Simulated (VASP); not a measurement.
# Sn (Fd-3m) in VASP: single point with LDA

Aim: the single point of Sn with LDA.

All numbers are computed with VASP 6.6.1; they aren't measurements. Logs are shortened: lines on timing, memory, paths and dates and some standing lists are left out, and cuts for length are marked.

### 1 The cell of the first run

It takes space group Fd-3m (No. 227, cubic). The conventional cell has a = 6.476 Å, b = 6.476 Å, c = 6.476 Å, α = 90.00°, β = 90.00°, γ = 90.00°. Within 3.7 Å of Sn (site symmetry -43m) lie 4 Sn at 2.80 Å.

This isn't the form of Sn at room conditions, which is tetragonal (white tin).

### 2 Single point, LDA

INCAR

```
PREC = Accurate
ENCUT = 500
EDIFF = 1E-6
ISMEAR = -1
SIGMA = 0.1
LREAL = False
LASPH = True
NELM = 120
ALGO = Normal
ISIF = 2
LWAVE = False
LCHARG = True
GGA = CA
LELF = True
LVHAR = True
NBANDS = 21
GGA_COMPAT = False
```

KPOINTS

```
regular mesh
0
Gamma
  10 10 10
```

POSCAR

```
Sn
1.0
    3.2377671241      3.2377671241      0.0000000000
   -3.2377671241      3.2377671241      0.0000000000
    0.0000000000      3.2377671241      3.2377671241
Sn
2
Direct
    0.5000000000      0.5000000000      0.0000000000
    0.7500000000      0.2500000000      0.5000000000
```

Potentials or basis: VASP PAW LDA potentials, release 64 (Sn_d).

Launch:

```sh
$ cat potpaw_LDA.64/Sn_d/POTCAR > POTCAR
$ mpirun -np 1 vasp_std > vasp.out
```

OUTCAR:

```text
PREC = Accurate
   ENCUT = 500
   EDIFF = 1E-6
   ISMEAR = -1
   LREAL = False
   LASPH = True
   NELM = 120
   ISIF = 2
   GGA = CA

 ion  position               nearest neighbor table
   1  0.500  0.500  0.000-   2 2.80   2 2.80   2 2.80   2 2.80
   2  0.750  0.250  0.500-   1 2.80   1 2.80   1 2.80   1 2.80

  LATTYP: Found a face centered cubic cell.
 ALAT       =     6.4755342482

  Lattice vectors:

 A1 = (   0.0000000000,   3.2377671241,   3.2377671241)
 A2 = (   3.2377671241,   0.0000000000,   3.2377671241)
 A3 = (   3.2377671241,   3.2377671241,   0.0000000000)

Analysis of symmetry for initial positions (statically):
=====================================================================
 Subroutine PRICEL returns:
 Original cell was already a primitive cell.

 Routine SETGRP: Setting up the symmetry group for a
 face centered cubic supercell.

 Subroutine GETGRP returns: Found 48 space group operations
 (whereof 24 operations were pure point group operations)
 out of a pool of 48 trial point group operations.

The static configuration has the point symmetry T_d .
 The point group associated with its full space group is O_h .

Analysis of symmetry for dynamics (positions and initial velocities):
=====================================================================
 Subroutine PRICEL returns:
 Original cell was already a primitive cell.

 Routine SETGRP: Setting up the symmetry group for a
 face centered cubic supercell.

 Subroutine GETGRP returns: Found 48 space group operations
 (whereof 24 operations were pure point group operations)
 out of a pool of 48 trial point group operations.

The dynamic configuration has the point symmetry T_d .
 The point group associated with its full space group is O_h .

 Subroutine INISYM returns: Found 48 space group operations
 (whereof 24 operations are pure point group operations),
 and found     1 'primitive' translations

----------------------------------------------------------------------------------------

                                     Primitive cell

  volume of cell :      67.8839

  direct lattice vectors                    reciprocal lattice vectors
     3.237767124  3.237767124  0.000000000     0.154427413  0.154427413 -0.154427413
    -3.237767124  3.237767124  0.000000000    -0.154427413  0.154427413 -0.154427413
     0.000000000  3.237767124  3.237767124     0.000000000  0.000000000  0.308854825

  length of vectors
     4.578894179  4.578894179  4.578894179     0.267476125  0.267476125  0.308854825

  position of ions in fractional coordinates (direct lattice)
     0.500000000  0.500000000  0.000000000
     0.750000000  0.250000000  0.500000000

  ion indices of the primitive-cell ions
   primitive index   ion index
                 1           1
                 2           2

----------------------------------------------------------------------------------------

 KPOINTS: regular mesh

Automatic generation of k-mesh.
 Grid dimensions read from file:
 generate k-points for:   10   10   10

 Generating k-lattice:

  Cartesian coordinates                     Fractional coordinates (reciprocal lattice)
     0.015442741  0.015442741 -0.015442741     0.100000000  0.000000000  0.000000000
    -0.015442741  0.015442741 -0.015442741     0.000000000  0.100000000  0.000000000
     0.000000000  0.000000000  0.030885483     0.000000000  0.000000000  0.100000000

  Length of vectors
     0.026747612  0.026747612  0.030885483

  Shift w.r.t. Gamma in fractional coordinates (k-lattice)
     0.000000000  0.000000000  0.000000000

 Subroutine IBZKPT returns following result:
 ===========================================

 Found     47 irreducible k-points:

 Following reciprocal coordinates:
            Coordinates               Weight
  0.000000  0.000000  0.000000      1.000000
  0.100000  0.000000  0.000000      8.000000
  0.200000  0.000000  0.000000      8.000000
  0.300000  0.000000  0.000000      8.000000
  0.400000  0.000000  0.000000      8.000000
  0.500000  0.000000  0.000000      4.000000
[... 16 lines left out ...]
  0.300000  0.300000  0.000000     12.000000
  0.400000  0.300000  0.000000     24.000000
 [... further k-points ...]
   k-points           NKPTS =     47   k-points in BZ     NKDIM =     47   number of bands    NBANDS=     21
   number of dos      NEDOS =    301   number of ions     NIONS =      2
   total plane-waves  NPLWV =  46656
   dimension x,y,z NGX =    36 NGY =   36 NGZ =   36
   dimension x,y,z NGXF=    72 NGYF=   72 NGZF=   72
   ions per type =               2
   NGX,Y,Z   is equivalent  to a cutoff of  13.07, 13.07, 13.07 a.u.
   NGXF,Y,Z  is equivalent  to a cutoff of  26.14, 26.14, 26.14 a.u.
 SYSTEM =  unknown system
   PREC   = accura    normal or accurate (medium, high low for compatibility)
   ISTART =      0    job   : 0-new  1-cont  2-samecut
   ICHARG =      2    charge: 1-file 2-atom 10-const
   ISPIN  =      1    spin polarized calculation?
   LNONCOLLINEAR =      F non collinear calculations
   LSORBIT =      F    spin-orbit coupling
   LASPH  =      T    aspherical Exc in radial PAW
   ENCUT  =  500.0 eV  36.75 Ry    6.06 a.u.   8.35  8.35  8.35*2*pi/ulx,y,z
   NELM   =    120;   NELMIN=  2; NELMDL= -5     # of ELM steps
   EDIFF  = 0.1E-05   stopping-criterion for ELM
   LREAL  =      F    real-space projection
   EDIFFG = 0.1E-04   stopping-criterion for IOM
   NSW    =      0    number of steps for IOM
   IBRION =     -1    ionic relax: 0-MD 1-quasi-New 2-CG
   NFREE  =      0    steps in history (QN), initial steepest desc. (CG)
   ISIF   =      2    stress and relaxation
   ISYM   =      2    0-nonsym 1-usesym 2-fastsym
   POTIM  = 0.5000    time-step for ionic-motion
   TEBEG  =    0.0;   TEEND  =   0.0 temperature during run
   PSTRESS=    0.0 pullay stress
   NELECT =      28.0000    total number of electrons
   NUPDOWN=      -1.0000    fix difference up-down
   EMIN   =  10.00;   EMAX   =-10.00  energy-range for DOS
   EFERMI =   0.00;   METHOD = LEGACY
   ISMEAR =    -1;   SIGMA  =   0.10  broadening in eV -4-tet -1-fermi 0-gaus
   EFERMI_NEDOS =   21; number of points for ismear=-14 and -15
   IALGO  =     38    algorithm
   IMIX   =      4    mixing-type and parameters
     AMIX     =   0.40;   BMIX     =  1.00
     AMIX_MAG =   1.60;   BMIX_MAG =  1.00
  volume/ion in A,a.u.               =      33.94       229.05
  Fermi-wavevector in a.u.,A,eV,Ry     =   1.218630  2.302877 20.205459  1.485059
  Thomas-Fermi vector in A             =   2.353910
   LORBIT       =      0    0 simple, 1 ext, 2 COOP (PROOUT), +10 PAW based schemes
   GGA     = CA    functional components
   LHFCALC =     F    Hartree Fock is set to
   AEXX    =    0.0000 exact exchange contribution
   IVDW    =     0    specifies the selected vdW correction
   LEPSILON=     F    determine dielectric tensor
   LRPA    =     F    only Hartree local field effects (RPA)
 non-spin polarized calculation
  energy-cutoff  :      500.00
  volume of cell :       67.88
 maximum number of plane-waves:      1759
 NGX is ok and might be reduce to    36

 number of electron      28.0000006 magnetization

 Free energy of the ion-electron system (eV)
  ---------------------------------------------------
  ext. energy  EPLUGINS =         0.00000000
  ---------------------------------------------------
  free energy    TOTEN  =        -8.94377778 eV

  energy without entropy =       -8.93706386  energy(sigma->0) =       -8.94042082

 E-fermi :   5.4275     XC(G=0):  -9.2227

 val. band max:        5.4105523719   @ k =   0.4000   0.0000   0.0000
 cond. band min:       5.5210493008   @ k =   0.0000   0.0000   0.0000
 fundamental gap:      0.1104969289
 Fermi energy:         5.4275382091

 k-point     1 :       0.0000    0.0000    0.0000
  band No.  band energies     occupation
      1     -16.1918      2.00000
      2     -16.1918      2.00000
      3     -16.1918      2.00000
      4     -16.1292      2.00000
      5     -16.1292      2.00000
      6     -15.8117      2.00000
[... 13 lines left out ...]
     20      13.4913      0.00000
     21      13.4914      0.00000

 k-point     2 :       0.1000    0.0000    0.0000
  band No.  band energies     occupation
      1     -16.1995      2.00000
      2     -16.1995      2.00000
      3     -16.1892      2.00000
      4     -16.1185      2.00000
      5     -16.1185      2.00000
      6     -15.8285      2.00000
[... 13 lines left out ...]
     20      12.7068      0.00000
     21      12.7068      0.00000

 k-point     3 :       0.2000    0.0000    0.0000
  band No.  band energies     occupation
      1     -16.2125      2.00000
      2     -16.2125      2.00000
      3     -16.1826      2.00000
      4     -16.0981      2.00000
      5     -16.0981      2.00000
      6     -15.8481      2.00000
[... 13 lines left out ...]
     20      12.2995      0.00000
     21      12.2995      0.00000

 k-point     4 :       0.3000    0.0000    0.0000
  band No.  band energies     occupation
      1     -16.2222      2.00000
      2     -16.2222      2.00000
      3     -16.1741      2.00000
      4     -16.0803      2.00000
      5     -16.0803      2.00000
      6     -15.8625      2.00000
[... 13 lines left out ...]
     20      12.5532      0.00000
     21      12.5532      0.00000

 k-point     5 :       0.4000    0.0000    0.0000
  band No.  band energies     occupation
      1     -16.2274      2.00000
      2     -16.2274      2.00000
      3     -16.1670      2.00000
      4     -16.0700      2.00000
      5     -16.0700      2.00000
      6     -15.8700      2.00000
[... 13 lines left out ...]
     20      13.4162      0.00000
     21      13.4162      0.00000
[... 382 lines left out ...]
     20      13.2645      0.00000
     21      13.9516      0.00000

 k-point    22 :      -0.2000    0.2000    0.0000
  band No.  band energies     occupation
      1     -16.2118      2.00000
      2     -16.2118      2.00000
      3     -16.1997      2.00000
      4     -16.0972      2.00000
      5     -16.0596      2.00000
      6     -15.9114      2.00000
[... 13 lines left out ...]
     20      12.4560      0.00000
     21      13.9343      0.00000

 k-point    23 :       0.3000    0.3000    0.0000
  band No.  band energies     occupation
      1     -16.2646      2.00000
      2     -16.2435      2.00000
      3     -16.1091      2.00000
      4     -16.0315      2.00000
      5     -16.0051      2.00000
      6     -15.9358      2.00000
[... 13 lines left out ...]
     20      12.3804      0.00000
     21      15.5172      0.00000

 k-point    24 :       0.4000    0.3000    0.0000
  band No.  band energies     occupation
      1     -16.2672      2.00000
      2     -16.2437      2.00000
      3     -16.1088      2.00000
      4     -15.9996      2.00000
      5     -15.9954      2.00000
      6     -15.9791      2.00000
[... 13 lines left out ...]
     20      13.3120      0.00000
     21      15.3758      0.00000

 [... further k-points ...]
[... 5 lines left out ...]
  --------------------------------------------------------------------------------------
  -------------------------------------------------------------------------------------
  Total        0.0071379      0.0071379      0.0071379      0.0000000     -0.0000000     -0.0000000
  in kB        0.1684660      0.1684660      0.1684660      0.0000000     -0.0000000     -0.0000000
  external PRESSURE =       0.1684660 kB  Pullay stress =       0.0000000 kB

 VOLUME and BASIS-vectors are now :
 -----------------------------------------------------------------------------
  energy-cutoff  :      500.00
  volume of cell :       67.88
      direct lattice vectors                 reciprocal lattice vectors
     3.237767124  3.237767124  0.000000000     0.154427413  0.154427413 -0.154427413
    -3.237767124  3.237767124  0.000000000    -0.154427413  0.154427413 -0.154427413
     0.000000000  3.237767124  3.237767124     0.000000000  0.000000000  0.308854825

 POSITION                                       TOTAL-FORCE (eV/Angst)
 -----------------------------------------------------------------------------------
      0.00000      3.23777      0.00000        -0.000000     -0.000000      0.000000
      1.61888      4.85665      1.61888         0.000000      0.000000      0.000000
 -----------------------------------------------------------------------------------
    total drift:                               -0.000000      0.000000      0.000000

  FREE ENERGIE OF THE ION-ELECTRON SYSTEM (eV)
  ---------------------------------------------------
  free  energy   TOTEN  =        -8.9437777754 eV

  energy  without entropy=       -8.9370638585  energy(sigma->0) =       -8.94042082
```

Run time: 26 s. Hardware: 1 thread of Intel Xeon 8481C, shared host; peak memory 0.2 GiB.

Results:

```yaml
Free_energy: -8.9438 eV
Pressure: 0.0 GPa
Band_gap_on_the_k_mesh: zero (bands 14 and 15 overlap by 0.17 eV)
```

Levels at points of the mesh, in eV from the Fermi level:
| k point | band 12 | band 13 | band 14 | band 15 | band 16 | band 17 |
| --- | --- | --- | --- | --- | --- | --- |
| (0.00, 0.00, 0.00) | -0.74 | 0.09 | 0.09 | 0.09 | 2.16 | 2.16 |
| (0.50, 0.00, 0.00) | -6.35 | -1.12 | -1.12 | -0.08 | 3.23 | 3.23 |
| (0.50, 0.50, 0.00) | -7.57 | -2.48 | -2.48 | 0.76 | 0.76 | 7.70 |

Caveat: spin-orbit coupling is left out, which moves the levels of the heavy elements.

The gap in the log of VASP goes by the Fermi energy; the results here count the filled bands.